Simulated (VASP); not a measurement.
# CdSe (P6_3mc) in VASP: notebook, part 2 of 2

VASP 6.6.1. The steps go on from the part before.

### 3 Single point, PBE

This run uses another cell than the first one, of 27.40 Å³/atom.

INCAR reads:

```
SYSTEM = CdSe
  PREC = Accurate
  ENCUT = 500
  EDIFF = 1E-6
  ISMEAR = 0
  SIGMA = 0.01
  LREAL = .FALSE.
  LASPH = .TRUE.
  NELM = 120
  ALGO = Normal
  ISIF = 2
  LWAVE = .FALSE.
  LCHARG = .FALSE.
  GGA = PE
  NBANDS = 26
  GGA_COMPAT = .FALSE.
```

KPOINTS reads:

```
regular mesh
0
G
  6 6 4
  0 0 0
```

POSCAR reads:

```
CdSe
1.0
    4.2638638378      0.0000000000      0.0000000000
   -2.1319319189      3.6926151591      0.0000000000
    0.0000000000      0.0000000000      6.9610056142
Cd Se
2 2
Direct
    0.3333333333      0.6666666667      0.0000000000
    0.6666666667      0.3333333333      0.5000000000
    0.3333333333      0.6666666667      0.3850000000
    0.6666666667      0.3333333333      0.8850000000
```

Potentials or basis: VASP PAW PBE potentials, release 64 (Cd, Se).

Run with:

```sh
> cat potpaw_PBE.64/Cd/POTCAR potpaw_PBE.64/Se/POTCAR > POTCAR
> mpirun -np 1 vasp_std > vasp.out
```

It took 57 s on 1 thread of Intel Xeon (Emerald Rapids), shared host; peak memory 0.24 GiB.

It converged, with:

```yaml
Free_energy: -10.8288 eV
Pressure: 4.9 GPa
Largest_force: 0.320 eV/Å
Band_gap_on_the_k_mesh: 0.76 eV
```

Forces in eV/Å, atoms in the order of the input:
```
Cd   0.000  0.000  0.320
Cd   0.000  0.000  0.320
Se   0.000  0.000 -0.320
Se   0.000  0.000 -0.320
```

Stress tensor (GPa, compression positive):
```
5.75 0.00 0.00
0.00 5.75 0.00
0.00 0.00 3.28
```

Levels at points of the mesh, in eV from the valence-band top:
```
           k point  band 14  band 15  band 16  band 17  band 18  band 19  band 20  band 21  band 22  band 23
(0.00, 0.00, 0.00)    -0.75    -0.75    -0.02     0.00     0.00     0.76     2.14     5.87     5.87     6.14
(0.50, 0.00, 0.00)    -3.83    -2.68    -1.95    -1.31    -0.87     3.28     3.30     4.79     6.25     6.65
(0.00, 0.00, 0.50)    -2.64    -0.39    -0.39    -0.39    -0.39     2.39     2.39     5.87     5.87     6.26
(0.50, 0.00, 0.50)    -4.37    -1.45    -1.45    -1.36    -1.36     3.00     3.00     4.78     4.78     7.85
```

Caveat: the cell stands under pressure; semilocal functionals underestimate gaps, and a narrow one can read as zero. As with any semilocal functional, this PBE gap is likely too small.

### 4 Single point, PBE

This run uses another cell than the first one, of 26.70 Å³/atom.

INCAR reads:

```
PREC     = Accurate       # precision mode
ENCUT    = 500            # plane-wave cutoff, eV
EDIFF    = 1E-6           # SCF threshold, eV
ISMEAR   = 0              # smearing method
SIGMA    = 0.01           # smearing width, eV
LREAL    = F              # projectors in reciprocal space
LASPH    = T              # aspherical terms in the spheres
NELM     = 120            # most SCF steps
ALGO     = Normal         # electronic algorithm
ISIF     = 2              # what is computed and relaxed
LWAVE    = F              # write WAVECAR
LCHARG   = F              # write CHGCAR
GGA      = PE             # functional
NBANDS   = 26             # bands
GGA_COMPAT= F
```

KPOINTS reads:

```
Automatic mesh
0
Gamma
  6 6 4
```

POSCAR reads:

```
CdSe
1.0
    4.2271045617      0.0000000000      0.0000000000
   -2.1135522809      3.6607806857      0.0000000000
    0.0000000000      0.0000000000      6.9009939589
Cd Se
2 2
Direct
    0.3333333333      0.6666666667      0.0000000000
    0.6666666667      0.3333333333      0.5000000000
    0.3333333333      0.6666666667      0.3850000000
    0.6666666667      0.3333333333      0.8850000000
```

Potentials or basis: VASP PAW PBE potentials, release 64 (Cd, Se).

Run with:

```sh
> cat potpaw_PBE.64/Cd/POTCAR potpaw_PBE.64/Se/POTCAR > POTCAR
> mpirun -np 1 vasp_std > vasp.out
```

OUTCAR:

```text
PREC = Accurate
   ENCUT = 500
   EDIFF = 1E-6
   ISMEAR = 0
   LREAL = F
   LASPH = T
   NELM = 120
   ISIF = 2
   GGA = PE

 ion  position               nearest neighbor table
   1  0.333  0.667  0.000-   4 2.57   4 2.57   4 2.57   3 2.66
   2  0.667  0.333  0.500-   3 2.57   3 2.57   3 2.57   4 2.66
   3  0.333  0.667  0.385-   2 2.57   2 2.57   2 2.57   1 2.66
   4  0.667  0.333  0.885-   1 2.57   1 2.57   1 2.57   2 2.66

  LATTYP: Found a hexagonal cell.
 ALAT       =     4.2271045617
[... 802 lines left out ...]

  FORCE on cell =-STRESS in cart. coord.  units (eV):
  Direction    XX          YY          ZZ          XY          YZ          ZX
  --------------------------------------------------------------------------------------
  -------------------------------------------------------------------------------------
  Total        5.1382690      5.1382711      3.2382051     -0.0000000      0.0000000      0.0000000
  in kB       77.0901811     77.0902127     48.5832524     -0.0000000      0.0000000      0.0000000
  external PRESSURE =      67.5878821 kB  Pullay stress =       0.0000000 kB

 VOLUME and BASIS-vectors are now :
 -----------------------------------------------------------------------------
  energy-cutoff  :      500.00
  volume of cell :      106.79
      direct lattice vectors                 reciprocal lattice vectors
     4.227104562  0.000000000  0.000000000     0.236568551  0.136582888  0.000000000
    -2.113552281  3.660780686  0.000000000     0.000000000  0.273165777  0.000000000
     0.000000000  0.000000000  6.900993959     0.000000000  0.000000000  0.144906662

 POSITION                                       TOTAL-FORCE (eV/Angst)
 -----------------------------------------------------------------------------------
     -0.00000      2.44052      0.00000        -0.000000     -0.000000      0.350122
      2.11355      1.22026      3.45050         0.000000     -0.000000      0.350122
     -0.00000      2.44052      2.65688         0.000000      0.000000     -0.350122
      2.11355      1.22026      6.10738        -0.000000      0.000000     -0.350122
 -----------------------------------------------------------------------------------
    total drift:                               -0.000000      0.000000      0.000018

  FREE ENERGIE OF THE ION-ELECTRON SYSTEM (eV)
  ---------------------------------------------------
  free  energy   TOTEN  =       -10.7264689803 eV

  energy  without entropy=      -10.7264689803  energy(sigma->0) =      -10.72646898
```

stdout:

```text
POSCAR found type information on POSCAR CdSe
 POSCAR found :  2 types and       4 ions
 scaLAPACK will be used
 LDA part: xc-table for (Slater+PW92), standard interpolation
 POSCAR, INCAR and KPOINTS ok, starting setup
 FFT: planning ... GRIDC
 FFT: planning ... GRID_SOFT
 FFT: planning ... GRID
 WAVECAR not read
 entering main loop
```

Wall time 80 s (1 thread of Intel Xeon 8481C, shared host); peak memory 0.24 GiB.

Results:

```yaml
Free_energy: -10.7265 eV
Pressure: 6.8 GPa
Largest_force: 0.350 eV/Å
Band_gap_on_the_k_mesh: 0.81 eV
```

Forces in eV/Å, atoms in the order of the input:
```
Cd   0.000  0.000  0.350
Cd   0.000  0.000  0.350
Se   0.000  0.000 -0.350
Se   0.000  0.000 -0.350
```

Stress tensor (GPa, compression positive):
```
7.71 0.00 0.00
0.00 7.71 0.00
0.00 0.00 4.86
```

Levels at points of the mesh, in eV from the valence-band top:
```tsv
k point	band 15	band 16	band 17	band 18	band 19	band 20	band 21	band 22
(0.00, 0.00, 0.00)	-0.79	-0.03	0.00	0.00	0.81	2.17	5.87	5.87
(0.50, 0.00, 0.00)	-2.81	-2.04	-1.38	-0.92	3.29	3.33	4.77	6.34
(0.00, 0.00, 0.50)	-0.41	-0.41	-0.41	-0.41	2.43	2.43	5.90	5.90
(0.50, 0.00, 0.50)	-1.52	-1.52	-1.42	-1.42	3.00	3.00	4.78	4.78
```

Caveat: the cell stands under pressure.

### 5 Summary

```tsv
cell	gap on the mesh (eV)	pressure (GPa)	largest force (eV/Å)
a = 4.439, b = 4.439, c = 7.247 Å, angles 90.0, 90.0, 120.0°, 4 atoms	0.48	-1.3	0.20
a = 4.264, b = 4.264, c = 6.961 Å, angles 90.0, 90.0, 120.0°, 4 atoms	0.76	4.9	0.32
a = 4.227, b = 4.227, c = 6.901 Å, angles 90.0, 90.0, 120.0°, 4 atoms	0.81	6.8	0.35
```

Alike in all rows: task single point; level PBE; potentials or basis VASP PAW PBE potentials, release 64 (Cd, Se); no spin polarisation; k mesh 6 × 6 × 4; cutoff (eV) 500; smearing gaussian 0.01 eV.

Caveats: semilocal functionals underestimate gaps, and a narrow one can read as zero (at least some runs); the cell stands under pressure (at least some runs).

Total energies depend on the potentials used, so only differences within one code and one set of settings carry meaning.
